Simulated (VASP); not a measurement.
Wanted: the native input for a VASP 6.6.1 run.

| Quantity | Value |
| --- | --- |
| Task | single point |
| Functional | PBE |
| Potentials or basis | VASP PAW PBE potentials, release 64 (Mg, Se) |
| Cutoff | 600 eV |
| k mesh | 4 × 4 × 4 |
| Occupations | gaussian, width 0.1 eV |
| Spin | no spin polarisation |
| Dipole correction | no |
| Further INCAR settings | ALGO = Normal; EDIFF = 1e-06; NBANDS = 11 |

The structure of MgSe lies in POSCAR:

```
MgSe
1.0
    0.0000000000      2.8418391000      2.8418391000
    2.8418391000      0.0000000000      2.8418391000
    2.8418391000      2.8418391000      0.0000000000
Mg Se
1 1
Direct
    0.0000000000      0.0000000000      0.0000000000
    0.2500000000      0.2500000000      0.2500000000
```

One way to write it, as run:

INCAR

```
SYSTEM = MgSe
  ALGO = Normal
  EDIFF = 1E-6
  ENCUT = 600
  GGA = PE
  GGA_COMPAT = .False.
  ISIF = 2
  ISMEAR = 0
  LASPH = .True.
  LCHARG = .False.
  LREAL = .False.
  LWAVE = .False.
  NBANDS = 11
  NELM = 120
  PREC = Accurate
  SIGMA = 0.1
```

KPOINTS

```
k-points
0
Gamma
  4 4 4
  0 0 0
```

Potentials or basis: VASP PAW PBE potentials, release 64 (Mg, Se).

Run with:

```bash
$ cat potpaw_PBE.64/Mg/POTCAR potpaw_PBE.64/Se/POTCAR > POTCAR
$ mpirun -np 1 vasp_std > vasp.out
```

Results of the run:

* Pressure: 10.2 GPa
* Band gap on the k mesh: 3.26 eV, direct

Caveat: the k points lie up to 0.48 Å⁻¹ apart.

It used 11 s of CPU time on 1 thread of AMD EPYC 7R13 Processor (Zen 3), on a shared host.
